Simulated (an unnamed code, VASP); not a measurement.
## TePb: VASP beside the unnamed code

```
Te Pb
1.0
     0.00000    3.26811    3.26811
     3.26811    0.00000    3.26811
     3.26811    3.26811    0.00000
Te Pb
1 1
Direct
  0.50000 0.50000 0.50000
  0.00000 0.00000 0.00000
```

Alike in both runs: task single point; functional r2SCAN; k mesh 8 × 8 × 8; occupations gaussian, width 0.02 eV; no spin polarisation.

|  | VASP | unnamed code |
| --- | --- | --- |
| version | VASP 6.6.1 | unnamed code |
| potentials or method | VASP PAW PBE potentials, release 64 (Te, Pb_d) | scalar-relativistic, plane waves, PAW |
| plane-wave cutoff (eV) | 520 | 500 |
| valence electrons in the cell | 20 | 30 |

|  | VASP | unnamed code | unnamed code less VASP |
| --- | --- | --- | --- |
| gap on the k mesh at the Fermi level (eV) | 1.09 | 1.09 | -0.003 |
| least direct gap on the mesh (eV) | 1.09 | 1.09 | -0.003 |

VASP's potentials were made for PBE, not for r2SCAN. VASP's potentials hold 20 valence electrons a cell and the unnamed code's 30, so a difference there can come from the potentials and not from the codes.

Spin-orbit coupling is off throughout.

How long it took:

|  | VASP | unnamed code |
| --- | --- | --- |
| wall time | not given | 8.6 s |
| run on | 1 core | 1 thread |
| processor | Intel Xeon Platinum 8259CL (Skylake/Cascade Lake) | Arm Neoverse V2 |
| launch command | `mpirun -np 1 vasp_std > vasp.out` | `dft run input.yaml --threads 1 --pin off --max-ram 2560MiB --backend cpu --events-out ev --progress --plain --runs-dir out` |

Each time is that of a single run on a shared host, so it is rough. A time includes anything else that the run computed. The unnamed code was a development build. These times show the scale of the cost.
